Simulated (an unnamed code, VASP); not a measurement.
**Na in VASP and in the unnamed code**

```
Na
1.0
     6.45522    0.00000    0.00000
     0.00000    6.45522    0.00000
     0.00000    0.00000    6.45522
Na
8
Direct
  0.00000 0.00000 0.00000
  0.50000 0.50000 0.50000
  0.25000 0.00000 0.50000
  0.75000 0.00000 0.50000
  0.50000 0.25000 0.00000
  0.50000 0.75000 0.00000
  0.00000 0.50000 0.25000
  0.00000 0.50000 0.75000
```

Alike in both runs: functional LDA; k mesh 4 × 4 × 4; occupations fermi-dirac, width 0.1 eV; no spin polarisation.

The unnamed code relaxed the structure, and its values are those at the end. VASP's run is a single point on that final structure, the one shown.

```csv
,VASP,unnamed code
version,VASP 6.6.1,unnamed code
potentials or method,"VASP PAW LDA potentials, release 64 (Na_pv), cutoff 520 eV","plane waves (420 eV) with PAW, scalar-relativistic"
valence electrons in the cell,56,72
```

```tsv
	VASP	unnamed code	unnamed code less VASP
pressure (GPa)	0.0	0.0	0.00
```

LDA's correlation is that of Perdew and Zunger in VASP and of Perdew and Wang (1992) in the unnamed code. VASP's potentials hold 56 valence electrons a cell and the unnamed code's 72, so a difference there can come from the potentials and not from the codes.
